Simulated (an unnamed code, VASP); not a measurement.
# Two plane-wave programs on CoSi

Contents of INCAR:

```
ALGO = Normal
EDIFF = 1E-7
ENCUT = 520
GGA = PE
ISIF = 2
ISMEAR = 0
LASPH = T
LCHARG = F
LREAL = F
LWAVE = F
NBANDS = 36
NELM = 60
PREC = Accurate
SIGMA = 0.15
```

File KPOINTS:

```
k-points
0
Gamma
  10 10 10
```

POSCAR

```
CoSi
1.0
    4.4308490675      0.0000000000      0.0000000000
    0.0000000000      4.4308490675      0.0000000000
    0.0000000000      0.0000000000      4.4308490675
Co Si
4 4
Direct
    0.1567461282      0.1567461282      0.1567461282
    0.3432538718      0.8432538718      0.6567461282
    0.6567461282      0.3432538718      0.8432538718
    0.8432538718      0.6567461282      0.3432538718
    0.8441509711      0.8441509711      0.8441509711
    0.6558490289      0.1558490289      0.3441509711
    0.3441509711      0.6558490289      0.1558490289
    0.1558490289      0.3441509711      0.6558490289
```

Input for the unnamed code:

```yaml
crystal:
  lattice:
    - [4.4308490675, 0.0, 0.0]
    - [0.0, 4.4308490675, 0.0]
    - [0.0, 0.0, 4.4308490675]
  atoms:
    - { symbol: Co, position: [0.1567461282, 0.1567461282, 0.1567461282] }
    - { symbol: Co, position: [0.3432538718, 0.8432538718, 0.6567461282] }
    - { symbol: Co, position: [0.6567461282, 0.3432538718, 0.8432538718] }
    - { symbol: Co, position: [0.8432538718, 0.6567461282, 0.3432538718] }
    - { symbol: Si, position: [0.8441509711, 0.8441509711, 0.8441509711] }
    - { symbol: Si, position: [0.6558490289, 0.1558490289, 0.3441509711] }
    - { symbol: Si, position: [0.3441509711, 0.6558490289, 0.1558490289] }
    - { symbol: Si, position: [0.1558490289, 0.3441509711, 0.6558490289] }
basis:
  ecutwfc: 420
kpoints:
  mp_grid: { grid: [10, 10, 10] }
hamiltonian:
  xc: pbe
scf:
  occupations: { method: gaussian, width: 0.15 }
output:
  forces: true
  stress: true
  eigenvalues: true
```

Change from the starting cell: mode 4 (185.2 1/cm) frozen in, largest displacement +0.090 Å.

Alike in both runs: task single point; functional PBE; k mesh 10 × 10 × 10; occupations gaussian, width 0.15 eV; no spin polarisation.

|  | VASP | unnamed code |
| --- | --- | --- |
| version | VASP 6.6.1 | unnamed code |
| potentials or method | VASP PAW PBE potentials, release 64 (Co, Si) | scalar-relativistic, plane waves, PAW |
| plane-wave cutoff (eV) | 520 | 420 |
| valence electrons in the cell | 52 | 84 |

```tsv
	VASP	unnamed code	unnamed code less VASP
gap on the k mesh at the Fermi level (eV)	none	none	-
pressure (GPa)	-0.4	-0.3	+0.09
rms of the force components (eV/Å)	0.313	0.310	-0.0031
```

Atom by atom the forces differ by 0.003 eV/Å (rms over components). A gap of «none» marks a metal or a gap that the smearing closes. VASP's potentials hold 52 valence electrons a cell and the unnamed code's 84, so a difference there can come from the potentials and not from the codes.

Time and hardware:

|  | unnamed code | VASP |
| --- | --- | --- |
| wall time | 13 s | not given |
| run on | 2 threads | 1 core |
| processor | Intel Xeon at 2.7 GHz | Intel Xeon 6975P-C (Granite Rapids) |
| launch command | `dft run input.yaml --threads 2 --pin off --max-ram 5120MiB --backend cpu --events-out ev --progress --plain --runs-dir out` | `mpirun -np 1 vasp_std > vasp.out` |

Each run was timed once on a shared host, so it is rough. A run may also have computed things that aren't shown. The unnamed code was a development build.
